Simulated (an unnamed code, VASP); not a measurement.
## One calculation of TiB2, two programs

Contents of INCAR:

```
SYSTEM = TiB2
ALGO     = Normal         ! electronic algorithm
EDIFF    = 1E-7           ! SCF threshold, eV
EDIFFG   = -0.001         ! ionic threshold
ENCUT    = 600            ! plane-wave cutoff, eV
GGA      = CA             ! functional
IBRION   = 2              ! ionic algorithm
ISIF     = 3              ! what is computed and relaxed
ISMEAR   = -1             ! smearing method
LASPH    = .True.         ! aspherical terms in the spheres
LCHARG   = .False.        ! write CHGCAR
LREAL    = .False.        ! projectors in reciprocal space
LWAVE    = .False.        ! write WAVECAR
NELM     = 60             ! most SCF steps
NSW      = 80             ! ionic steps
PREC     = Accurate       ! precision mode
SIGMA    = 0.15           ! smearing width, eV
```

The input KPOINTS:

```
k-points
0
Gamma
  24 24 18
  0 0 0
```

File POSCAR:

```
TiB2
1.0
    2.9939295836      0.0000000029      0.0000000000
   -1.4969647943      2.5928190751      0.0000000000
    0.0000000000      0.0000000000      3.1594546296
Ti B
1 2
Direct
    0.0000000000      0.0000000000      0.0000000000
    0.3333333333      0.6666666667      0.5000000000
    0.6666666667      0.3333333333      0.5000000000
```

Input for the unnamed code:

```yaml
crystal:
  lattice:
    - [2.9939295836, 2.9e-09, 0.0]
    - [-1.4969647943, 2.5928190751, 0.0]
    - [0.0, 0.0, 3.1594546296]
  atoms:
    - { symbol: Ti, position: [0.0, 0.0, 0.0] }
    - { symbol: B, position: [0.3333333333, 0.6666666667, 0.5] }
    - { symbol: B, position: [0.6666666667, 0.3333333333, 0.5] }
basis:
  ecutwfc: 420
kpoints:
  mp_grid: { grid: [24, 24, 18] }
hamiltonian:
  xc: lda
  pseudopotentials: { kind: paw, paw: { folder: soft_1 } }
scf:
  occupations: { method: fermi_dirac, width: 0.15 }
output:
  forces: true
  stress: true
  eigenvalues: true
relax:
  adjacent_minimum: "off"
  f_tol: 0.001
  max_steps: 60
  cell: { stress_tol: 0.01 }
```

Alike in both runs: task relaxation of cell and atoms; functional LDA; k mesh 24 × 24 × 18; occupations fermi-dirac, width 0.15 eV; no spin polarisation.

|  | VASP | unnamed code |
| --- | --- | --- |
| version | VASP 6.6.1 | unnamed code |
| potentials or method | VASP PAW LDA potentials, release 64 (Ti_sv, B) | scalar-relativistic, plane waves, PAW |
| plane-wave cutoff (eV) | 600 | 420 |
| valence electrons in the cell | 18 | 18 |

```tsv
	VASP	unnamed code	unnamed code less VASP
gap on the k mesh at the Fermi level, each at its own relaxed structure (eV)	none	none	-
relaxed volume (Å³/atom)	8.19	8.18	-0.017
relaxed length of the cell vector where the two differ most in proportion (Å)	3.162	3.160	-0.0025
```

The unnamed code warns that its potentials were made for another functional, while VASP's fit it. LDA's correlation is that of Perdew and Zunger in VASP and of Perdew and Wang (1992) in the unnamed code. A gap of «none» marks a metal or a gap that the smearing closes.

Run times:

- unnamed code: 14 s of wall time on 4 threads of an Intel Xeon Platinum 8259CL (Skylake/Cascade Lake), started by `dft run input.yaml --threads 4 --pin off --max-ram 10240MiB --backend cpu --events-out ev --progress --plain --runs-dir out`.

Each run was timed once on a shared host, so it is rough. The unnamed code's time covers its whole relaxation, of 4 steps. The unnamed code was a development build.
